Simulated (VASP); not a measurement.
# ZnS (F-43m) in VASP: single point with HSE06

Aim: the single point of ZnS with HSE06.

Program: VASP 6.6.1. These are calculated values, not measurements. Logs are shortened: lines on timing, memory, paths and dates and some standing lists are left out, and cuts for length are marked.

### 1 The cell of the first run

The structure is cubic, space group F-43m (No. 216). The conventional cell has a = 5.357 Å, b = 5.357 Å, c = 5.357 Å, α = 90.00°, β = 90.00°, γ = 90.00°. Zn (site symmetry -43m) has 4 S at 2.32 Å within 3.1 Å. S (site symmetry -43m) has 4 Zn at 2.32 Å within 3.1 Å.

### 2 Single point, HSE06

Contents of POSCAR:

```
ZnS
1.0
    0.0000000000      2.6784060005      2.6784060005
    2.6784060005      0.0000000000      2.6784060005
    2.6784060005      2.6784060005      0.0000000000
Zn S
1 1
Direct
    0.0000000000      0.0000000000      0.0000000000
    0.2500000000      0.2500000000      0.2500000000
```

Contents of INCAR.step1:

```
PREC = Accurate ; ENCUT = 400
EDIFF = 1E-5 ; ISMEAR = 0
SIGMA = 0.01 ; LREAL = False
LASPH = True ; NELM = 120
ALGO = Normal ; ISIF = 2
LWAVE = True ; LCHARG = False
GGA = PE ; NBANDS = 16
GGA_COMPAT = False
```

Contents of INCAR.step2:

```
PREC = Accurate ; ENCUT = 400
EDIFF = 1E-6 ; ISMEAR = 0
SIGMA = 0.01 ; LREAL = False
LASPH = True ; NELM = 120
ALGO = Normal ; ISIF = 2
LWAVE = False ; LCHARG = False
GGA = PE ; LHFCALC = True
HFSCREEN = 0.2079 ; PRECFOCK = Normal
ISTART = 1 ; NBANDS = 16
GGA_COMPAT = False
```

Contents of KPOINTS:

```
Automatic mesh
0
Gamma
  4 4 4
```

Potentials or basis: VASP PAW PBE potentials, release 64 (Zn, S).

Command:

```console
$ cat potpaw_PBE.64/Zn/POTCAR potpaw_PBE.64/S/POTCAR > POTCAR
$ cp INCAR.step1 INCAR
$ mpirun -np 1 vasp_std > vasp.out
$ cp INCAR.step2 INCAR
$ mpirun -np 1 vasp_std > vasp.out
```

OUTCAR:

```text
PREC = Accurate
   ENCUT = 400
   EDIFF = 1E-6
   ISMEAR = 0
   LREAL = False
   LASPH = True
   NELM = 120
   ISIF = 2
   GGA = PE
   LHFCALC = True
   HFSCREEN = 0.2079
   PRECFOCK = Normal
   ISTART = 1

 ion  position               nearest neighbor table
   1  0.000  0.000  0.000-   2 2.32   2 2.32   2 2.32   2 2.32
   2  0.250  0.250  0.250-   1 2.32   1 2.32   1 2.32   1 2.32

  LATTYP: Found a face centered cubic cell.
 ALAT       =     5.3568120010

  Lattice vectors:

 A1 = (   0.0000000000,   2.6784060005,   2.6784060005)
 A2 = (   2.6784060005,   0.0000000000,   2.6784060005)
 A3 = (   2.6784060005,   2.6784060005,   0.0000000000)

Analysis of symmetry for initial positions (statically):
=====================================================================
 Subroutine PRICEL returns:
 Original cell was already a primitive cell.

 Routine SETGRP: Setting up the symmetry group for a
 face centered cubic supercell.

 Subroutine GETGRP returns: Found 24 space group operations
 (whereof 24 operations were pure point group operations)
 out of a pool of 48 trial point group operations.

The static configuration has the point symmetry T_d .

Analysis of symmetry for dynamics (positions and initial velocities):
=====================================================================
 Subroutine PRICEL returns:
 Original cell was already a primitive cell.

 Routine SETGRP: Setting up the symmetry group for a
 face centered cubic supercell.

 Subroutine GETGRP returns: Found 24 space group operations
 (whereof 24 operations were pure point group operations)
 out of a pool of 48 trial point group operations.

The dynamic configuration has the point symmetry T_d .

 Subroutine INISYM returns: Found 24 space group operations
 (whereof 24 operations are pure point group operations),
 and found     1 'primitive' translations

----------------------------------------------------------------------------------------

                                     Primitive cell

  volume of cell :      38.4290

  direct lattice vectors                    reciprocal lattice vectors
     0.000000000  2.678406000  2.678406000    -0.186678196  0.186678196  0.186678196
     2.678406000  0.000000000  2.678406000     0.186678196 -0.186678196  0.186678196
     2.678406000  2.678406000  0.000000000     0.186678196  0.186678196 -0.186678196

  length of vectors
     3.787838091  3.787838091  3.787838091     0.323336120  0.323336120  0.323336120

  position of ions in fractional coordinates (direct lattice)
     0.000000000  0.000000000  0.000000000
     0.250000000  0.250000000  0.250000000

  ion indices of the primitive-cell ions
   primitive index   ion index
                 1           1
                 2           2

----------------------------------------------------------------------------------------

 KPOINTS: Automatic mesh

Automatic generation of k-mesh.
 Grid dimensions read from file:
 generate k-points for:    4    4    4

 Generating k-lattice:

  Cartesian coordinates                     Fractional coordinates (reciprocal lattice)
    -0.046669549  0.046669549  0.046669549     0.250000000  0.000000000  0.000000000
     0.046669549 -0.046669549  0.046669549     0.000000000  0.250000000  0.000000000
     0.046669549  0.046669549 -0.046669549     0.000000000  0.000000000  0.250000000

  Length of vectors
     0.080834030  0.080834030  0.080834030

  Shift w.r.t. Gamma in fractional coordinates (k-lattice)
     0.000000000  0.000000000  0.000000000

 Subroutine IBZKPT returns following result:
 ===========================================

 Found      8 irreducible k-points:

 Following reciprocal coordinates:
            Coordinates               Weight
  0.000000  0.000000  0.000000      1.000000
  0.250000  0.000000  0.000000      8.000000
  0.500000  0.000000  0.000000      4.000000
  0.250000  0.250000  0.000000      6.000000
  0.500000  0.250000  0.000000     24.000000
 -0.250000  0.250000  0.000000     12.000000
  0.500000  0.500000  0.000000      3.000000
 -0.250000  0.500000  0.250000      6.000000
   k-points           NKPTS =      8   k-points in BZ     NKDIM =     64   number of bands    NBANDS=     16
   number of dos      NEDOS =    301   number of ions     NIONS =      2
   total plane-waves  NPLWV =  21952
   dimension x,y,z NGX =    28 NGY =   28 NGZ =   28
   dimension x,y,z NGXF=    56 NGYF=   56 NGZF=   56
   ions per type =               1   1
   NGX,Y,Z   is equivalent  to a cutoff of  12.29, 12.29, 12.29 a.u.
   NGXF,Y,Z  is equivalent  to a cutoff of  24.58, 24.58, 24.58 a.u.
 SYSTEM =  unknown system
   PREC   = accura    normal or accurate (medium, high low for compatibility)
   ISTART =      1    job   : 0-new  1-cont  2-samecut
   ICHARG =      0    charge: 1-file 2-atom 10-const
   ISPIN  =      1    spin polarized calculation?
   LNONCOLLINEAR =      F non collinear calculations
   LSORBIT =      F    spin-orbit coupling
   LASPH  =      T    aspherical Exc in radial PAW
   ENCUT  =  400.0 eV  29.40 Ry    5.42 a.u.   6.18  6.18  6.18*2*pi/ulx,y,z
   NELM   =    120;   NELMIN=  2; NELMDL=  0     # of ELM steps
   EDIFF  = 0.1E-05   stopping-criterion for ELM
   LREAL  =      F    real-space projection
   EDIFFG = 0.1E-04   stopping-criterion for IOM
   NSW    =      0    number of steps for IOM
   IBRION =     -1    ionic relax: 0-MD 1-quasi-New 2-CG
   NFREE  =      0    steps in history (QN), initial steepest desc. (CG)
   ISIF   =      2    stress and relaxation
   ISYM   =      3    0-nonsym 1-usesym 2-fastsym
   POTIM  = 0.5000    time-step for ionic-motion
   TEBEG  =    0.0;   TEEND  =   0.0 temperature during run
   PSTRESS=    0.0 pullay stress
   NELECT =      18.0000    total number of electrons
   NUPDOWN=      -1.0000    fix difference up-down
   EMIN   =  10.00;   EMAX   =-10.00  energy-range for DOS
   EFERMI =   0.00;   METHOD = LEGACY
   ISMEAR =     0;   SIGMA  =   0.01  broadening in eV -4-tet -1-fermi 0-gaus
   EFERMI_NEDOS =   21; number of points for ismear=-14 and -15
   IALGO  =     38    algorithm
   IMIX   =      1    mixing-type and parameters
     AMIX     =   0.40;   BMIX     =  1.00
     AMIX_MAG =   1.60;   BMIX_MAG =  1.00
  volume/ion in A,a.u.               =      19.21       129.67
  Fermi-wavevector in a.u.,A,eV,Ry     =   1.271391  2.402581 21.992947  1.616436
  Thomas-Fermi vector in A             =   2.404327
   LORBIT       =      0    0 simple, 1 ext, 2 COOP (PROOUT), +10 PAW based schemes
   GGA     = PE    functional components
   LHFCALC =     T    Hartree Fock is set to
   PRECFOCK=normal    Normal, Fast or Accurate (Low or Medium for compatibility)
   ENCUT4O =  -1.0   cutoff for four orbital integrals eV
   NKREDX  =     1    reduce k-point grid by
   NKREDY  =     1    reduce k-point grid by
   NKREDZ  =     1    reduce k-point grid by
   AEXX    =    0.2500 exact exchange contribution
   HFSCREEN=    0.2079 screening length (either q_TF or 0.3 A-1)
   HFSCREENC=   0.2079 screening length for correlation (either q_TF or 0.3 A-1)
   ENCUTFOCK=  -1.0 apply spherical cutoff to Coloumb kernel
   IVDW    =     0    specifies the selected vdW correction
   LEPSILON=     F    determine dielectric tensor
   LRPA    =     F    only Hartree local field effects (RPA)
 non-spin polarized calculation
 Gauss-broadening in eV      SIGMA  =   0.01
  energy-cutoff  :      400.00
  volume of cell :       38.43
 maximum number of plane-waves:       725
 NGX is ok and might be reduce to    28

 number of electron      18.0000016 magnetization

 Free energy of the ion-electron system (eV)
  ---------------------------------------------------
  ext. energy  EPLUGINS =         0.00000000
  ---------------------------------------------------
  free energy    TOTEN  =        -8.31830032 eV

  energy without entropy =       -8.31830032  energy(sigma->0) =       -8.31830032

 E-fermi :   1.7230     XC(G=0):  -8.0624

 val. band max:        1.6379492325   @ k =   0.0000   0.0000   0.0000
 cond. band min:       5.1064285650   @ k =   0.0000   0.0000   0.0000
 fundamental gap:      3.4684793325
 Fermi energy:         1.7230498362

 k-point     1 :       0.0000    0.0000    0.0000
  band No.  band energies     occupation
      1     -12.8685      2.00000
      2      -6.3099      2.00000
      3      -6.3099      2.00000
      4      -6.3099      2.00000
      5      -5.8355      2.00000
      6      -5.8355      2.00000
[... 8 lines left out ...]
     15      14.8722      0.00000
     16      15.1875      0.00000

 k-point     2 :       0.2500    0.0000    0.0000
  band No.  band energies     occupation
      1     -12.3930      2.00000
      2      -6.2428      2.00000
      3      -6.2428      2.00000
      4      -6.1941      2.00000
      5      -5.8344      2.00000
      6      -5.8344      2.00000
[... 8 lines left out ...]
     15      13.9951      0.00000
     16      15.2523      0.00000

 k-point     3 :       0.5000    0.0000    0.0000
  band No.  band energies     occupation
      1     -11.8274      2.00000
      2      -6.1953      2.00000
      3      -6.1953      2.00000
      4      -5.8084      2.00000
      5      -5.8084      2.00000
      6      -5.5866      2.00000
[... 8 lines left out ...]
     15      16.7242      0.00000
     16      16.7242      0.00000

 k-point     4 :       0.2500    0.2500    0.0000
  band No.  band energies     occupation
      1     -12.2343      2.00000
      2      -6.2786      2.00000
      3      -6.1643      2.00000
      4      -6.1643      2.00000
      5      -5.8692      2.00000
      6      -5.7992      2.00000
[... 8 lines left out ...]
     15      15.7073      0.00000
     16      19.3246      0.00000

 k-point     5 :       0.5000    0.2500    0.0000
  band No.  band energies     occupation
      1     -11.6679      2.00000
      2      -6.1786      2.00000
      3      -6.0875      2.00000
      4      -5.9580      2.00000
      5      -5.7948      2.00000
      6      -5.5896      2.00000
[... 8 lines left out ...]
     15      16.8610      0.00000
     16      18.3914      0.00000

 k-point     6 :      -0.2500    0.2500    0.0000
  band No.  band energies     occupation
      1     -11.8572      2.00000
      2      -6.1762      2.00000
      3      -6.1542      2.00000
      4      -5.9399      2.00000
      5      -5.8512      2.00000
      6      -5.7345      2.00000
[... 8 lines left out ...]
     15      16.6751      0.00000
     16      18.1207      0.00000

 k-point     7 :       0.5000    0.5000    0.0000
  band No.  band energies     occupation
      1     -11.4815      2.00000
      2      -6.2075      2.00000
      3      -5.9804      2.00000
      4      -5.9804      2.00000
      5      -5.7627      2.00000
      6      -5.5465      2.00000
[... 8 lines left out ...]
     15      17.0006      0.00000
     16      17.8687      0.00000

 k-point     8 :      -0.2500    0.5000    0.2500
  band No.  band energies     occupation
      1     -11.4768      2.00000
      2      -6.1368      2.00000
      3      -6.0533      2.00000
      4      -5.8818      2.00000
      5      -5.8554      2.00000
      6      -5.3622      2.00000
[... 8 lines left out ...]
     15      17.3700      0.00000
     16      18.2096      0.00000

------------------------ aborting loop because EDIFF is reached ----------------------------------------

  FORCE on cell =-STRESS in cart. coord.  units (eV):
  Direction    XX          YY          ZZ          XY          YZ          ZX
  --------------------------------------------------------------------------------------
  -------------------------------------------------------------------------------------
  Total        0.7445489      0.7445489      0.7445489     -0.0000000     -0.0000000      0.0000000
  in kB       31.0416353     31.0416353     31.0416353     -0.0000000     -0.0000000      0.0000000
  external PRESSURE =      31.0416353 kB  Pullay stress =       0.0000000 kB

 VOLUME and BASIS-vectors are now :
 -----------------------------------------------------------------------------
  energy-cutoff  :      400.00
  volume of cell :       38.43
      direct lattice vectors                 reciprocal lattice vectors
     0.000000000  2.678406000  2.678406000    -0.186678196  0.186678196  0.186678196
     2.678406000  0.000000000  2.678406000     0.186678196 -0.186678196  0.186678196
     2.678406000  2.678406000  0.000000000     0.186678196  0.186678196 -0.186678196

 POSITION                                       TOTAL-FORCE (eV/Angst)
 -----------------------------------------------------------------------------------
      0.00000      0.00000      0.00000         0.000000      0.000000     -0.000000
      1.33920      1.33920      1.33920         0.000000     -0.000000      0.000000
 -----------------------------------------------------------------------------------
    total drift:                                0.000183      0.000139      0.000088

  FREE ENERGIE OF THE ION-ELECTRON SYSTEM (eV)
  ---------------------------------------------------
  free  energy   TOTEN  =        -8.3183003158 eV

  energy  without entropy=       -8.3183003158  energy(sigma->0) =       -8.31830032
```

Run time: 6 min. Hardware: 1 thread of Intel Xeon 8481C, shared host; peak memory 0.25 GiB.

Results:

- Free energy: -8.3183 eV
- Pressure: 3.1 GPa
- Band gap on the k mesh: 3.47 eV

Levels at points of the mesh, in eV from the valence-band top:
| k point | band 5 | band 6 | band 7 | band 8 | band 9 | band 10 | band 11 | band 12 | band 13 | band 14 |
| --- | --- | --- | --- | --- | --- | --- | --- | --- | --- | --- |
| (0.00, 0.00, 0.00) | -7.47 | -7.47 | 0.00 | 0.00 | 0.00 | 3.47 | 7.66 | 7.66 | 7.66 | 13.23 |
| (0.50, 0.00, 0.00) | -7.45 | -7.22 | -5.78 | -0.95 | -0.95 | 4.61 | 8.17 | 8.17 | 10.32 | 13.77 |
| (0.50, 0.50, 0.00) | -7.40 | -7.18 | -5.12 | -2.45 | -2.45 | 4.32 | 5.25 | 12.77 | 13.89 | 13.89 |

Caveat: the k points lie up to 0.51 Å⁻¹ apart; the PAW data sets were made with another functional, which shifts forces and pressure a little.
